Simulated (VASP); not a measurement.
Write the native input for VASP 6.6.1 that does the following.

```
Task                   : single point
Functional             : LDA
Potentials or basis    : VASP PAW LDA potentials, release 64 (Ni)
Cutoff                 : 600 eV
k mesh                 : 15 × 15 × 15
Occupations            : fermi-dirac, width 0.1 eV
Spin                   : no spin polarisation
Dipole correction      : no
Further INCAR settings : ALGO = Normal; EDIFF = 1e-06; NBANDS = 11
```

The structure of Ni lies in POSCAR:

```
Ni
1.0
    0.0000000000      1.7725500000      1.7725500000
    1.7725500000      0.0000000000      1.7725500000
    1.7725500000      1.7725500000      0.0000000000
Ni
1
Direct
    0.0000000000      0.0000000000      0.0000000000
```

These files were run (other wordings do the same):

INCAR

```
SYSTEM = Ni
PREC = Accurate
ENCUT = 600
EDIFF = 1E-6
ISMEAR = -1
SIGMA = 0.1
LREAL = .False.
LASPH = .True.
NELM = 120
ALGO = Normal
ISIF = 2
LWAVE = .False.
LCHARG = .False.
GGA = CA
NBANDS = 11
GGA_COMPAT = .False.
```

KPOINTS

```
Automatic mesh
0
Gamma
  15 15 15
  0 0 0
```

Potentials or basis: VASP PAW LDA potentials, release 64 (Ni).

Command:

```sh
$ cat potpaw_LDA.64/Ni/POTCAR > POTCAR
$ mpirun -np 1 vasp_std > vasp.out
```

Results of the run:

The pressure is -21.0 GPa and the band gap on the k mesh is zero (band 5 reaches 8.68 eV, above the bottom of band 6 at 7.78 eV).

Caveat: the run has no spin polarisation.

It took 13 s on 1 thread of Intel(R) Xeon(R) Platinum 8488C (Sapphire Rapids), with other jobs on the host, peak memory 0.13 GiB.
